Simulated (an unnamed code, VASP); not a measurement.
# One calculation of TiO2, two programs

```
Ti O
1.0
    -1.89210    1.89210    4.75730
     1.89210   -1.89210    4.75730
     1.89210    1.89210   -4.75730
Ti O
2 4
Direct
  0.00000 0.00000 0.00000
  0.75000 0.25000 0.50000
  0.20810 0.20810 0.00000
  0.95810 0.45810 0.50000
  0.54190 0.04190 0.50000
  0.79190 0.79190 0.00000
```

Alike in both runs: task relaxation of cell and atoms; functional PBE; k mesh 10 × 10 × 10; occupations gaussian, width 0.02 eV; no spin polarisation.

```csv
,VASP,unnamed code
version,VASP 6.6.1,unnamed code
potentials or method,"VASP PAW PBE potentials, release 64 (Ti_sv, O)","scalar-relativistic, plane waves, PAW"
plane-wave cutoff (eV),600,420
valence electrons in the cell,48,48
```

|  | VASP | unnamed code | unnamed code less VASP |
| --- | --- | --- | --- |
| gap on the k mesh at the Fermi level, each at its own relaxed structure (eV) | 2.11 | 2.13 | +0.027 |
| relaxed volume (Å³/atom) | 11.69 | 11.66 | -0.028 |
| relaxed length of the cell vector where the two differ most in proportion (Å) | 5.548 | 5.543 | -0.0054 |

Run times:

- unnamed code: 50 s of wall time on 2 threads of an Arm Neoverse V2, started by `dft run input.yaml --threads 2 --pin off --max-ram 6144MiB --backend cpu --events-out ev --progress --plain --runs-dir out`.

Each time is that of a single run on a shared host, so it is rough. The unnamed code's time covers its whole relaxation, of 7 steps. The unnamed code was a development build. These times show the scale of the cost.
